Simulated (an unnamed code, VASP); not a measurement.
# Two plane-wave programs on BP

```xyz
2
Lattice="3.1604 0.0000 0.0000 -1.5802 2.7370 0.0000 0.0000 0.0000 21.3200" Properties=species:S:1:pos:R:3 pbc="T T T"
B     0.0000    0.0000   13.7649
P     0.0000    1.8246   13.7509
```

Alike in both runs: task single point; functional PBEsol; dispersion D4; k mesh 12 × 12 × 1; occupations gaussian, width 0.04 eV; no spin polarisation.

|  | VASP | unnamed code |
| --- | --- | --- |
| version | VASP 6.6.1 | unnamed code |
| potentials or method | VASP PAW PBE potentials, release 64 (B, P), cutoff 420 eV | scalar-relativistic, plane waves, PAW |
| valence electrons in the cell | 8 | 8 |

VASP gave:

```
gap on the k mesh at the Fermi level (eV) : 0.83
least direct gap on the mesh (eV)         : 0.83
rms of the force components (eV/Å)        : 0.020
```

Problem. Estimate the unnamed code's values.

Solution. gap on the k mesh at the Fermi level (eV): 0.81; least direct gap on the mesh (eV): 0.81; rms of the force components (eV/Å): 0.020.

VASP's potentials were made for PBE, not for PBEsol, and the unnamed code warns of the same on its side. Atom by atom the forces differ by 0.000 eV/Å (rms over components). The unnamed code's warnings: xc potential rough in thin density.

Cost of the runs:

- unnamed code: 1.5 s of wall time on 2 threads of an Intel Xeon 6975P-C (Granite Rapids), started by `dft run input.yaml --threads 2 --pin off --max-ram 5120MiB --backend cpu --events-out ev --progress --plain --runs-dir out`.

Each run was timed once on a shared host, so it is rough. A time includes anything else that the run computed. The unnamed code was a development build. These times show the scale of the cost.
